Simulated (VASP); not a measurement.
A run of VASP 6.6.1 is set up as follows.

Contents of INCAR:

```
PREC     = Accurate       # precision mode
ENCUT    = 500            # plane-wave cutoff, eV
EDIFF    = 1E-6           # SCF threshold, eV
ISMEAR   = -1             # smearing method
SIGMA    = 0.08           # smearing width, eV
LREAL    = False          # projectors in reciprocal space
LASPH    = True           # aspherical terms in the spheres
NELM     = 120            # most SCF steps
ALGO     = Normal         # electronic algorithm
ISIF     = 2              # what is computed and relaxed
LWAVE    = False          # write WAVECAR
LCHARG   = False          # write CHGCAR
NBANDS   = 16             # bands
GGA_COMPAT= False
```

Contents of KPOINTS:

```
Automatic mesh
0
Gamma
  11 11 11
```

Contents of POSCAR:

```
ZnSe
1.0
    0.0000000000      2.5843459403      2.5843459403
    2.5843459403      0.0000000000      2.5843459403
    2.5843459403      2.5843459403      0.0000000000
Zn Se
1 1
Direct
    0.0000000000      0.0000000000      0.0000000000
    0.2500000000      0.2500000000      0.2500000000
```

Potentials or basis: VASP PAW LDA potentials, release 64 (Zn, Se).

Launch:

```console
$ cat potpaw_LDA.64/Zn/POTCAR potpaw_LDA.64/Se/POTCAR > POTCAR
$ mpirun -np 1 vasp_std > vasp.out
```

Problem. Predict the band gap on the k mesh.

Solution. 2.11 eV (least direct gap 2.31 eV).

Problem. Estimate the pressure.

Solution. 27.4 GPa.

Caveat: the cell stands under pressure; an odd mesh through Γ misses points on the zone boundary, where band edges can lie.

Cost: the LDA single point behind this (2 atoms in its input) took 42 s on one MPI rank of Intel Xeon 8259CL. The host was shared with other jobs, which can slow a run.
